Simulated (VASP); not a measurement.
Write the native input for VASP 6.6.1 that does the following.

| Item | Value |
| --- | --- |
| Task | relaxation of shape and atoms at fixed volume |
| Functional | PBEsol |
| Potentials or basis | VASP PAW PBE potentials, release 64 (Pb_d, Se) |
| Cutoff | 600 eV |
| k mesh | 6 × 6 × 8 |
| Occupations | gaussian, width 0.05 eV |
| Spin | no spin polarisation |
| Dipole correction | no |
| Further INCAR settings | ALGO = Normal; EDIFF = 1e-06; IBRION = 2; EDIFFG = -0.01; NSW = 60; ISIF = 4 |

The structure of PbSe lies in POSCAR:

```
PbSe
1.0
    5.1905951089      0.0000000000      0.0000000000
    0.0000000000      5.1905951089      0.0000000000
    0.0000000000      0.0000000000      3.9147828236
Pb Se
2 2
Direct
    0.5000000000      0.0000000000      0.3556043486
    0.0000000000      0.5000000000      0.6443956514
    0.0000000000      0.0000000000      0.0000000000
    0.5000000000      0.5000000000      0.0000000000
```

These files were run (other wordings do the same):

INCAR

```
  PREC = Accurate
  ENCUT = 600
  EDIFF = 1E-6
  ISMEAR = 0
  SIGMA = 0.05
  LREAL = False
  LASPH = True
  NELM = 80
  ALGO = Normal
  ISIF = 4
  LWAVE = False
  LCHARG = False
  GGA = PS
  IBRION = 2
  NSW = 60
  EDIFFG = -0.01
```

KPOINTS

```
Automatic mesh
0
Gamma
  6 6 8
```

Potentials or basis: VASP PAW PBE potentials, release 64 (Pb_d, Se).

Run with:

```bash
$ cat potpaw_PBE.64/Pb_d/POTCAR potpaw_PBE.64/Se/POTCAR > POTCAR
$ mpirun -np 1 vasp_std > vasp.out
```

It gave:

```json
{
  "Energy gained by relaxing": "1.1 meV/atom",
  "Ionic steps": "7",
  "Pressure after relaxing": "1.2 GPa",
  "Largest force after relaxing": "0.003 eV/Å",
  "Band gap on the k mesh": "0.03 eV (least direct gap 0.48 eV)"
}
```

Caveat: the PAW data sets were made with another functional, which shifts forces and pressure a little; spin-orbit coupling is left out, which moves the levels of the heavy elements.

It took 11 min on 1 thread of Intel(R) Xeon(R) Platinum 8375C CPU @ 2.90GHz (Ice Lake) (shared host), peak memory 0.33 GiB.
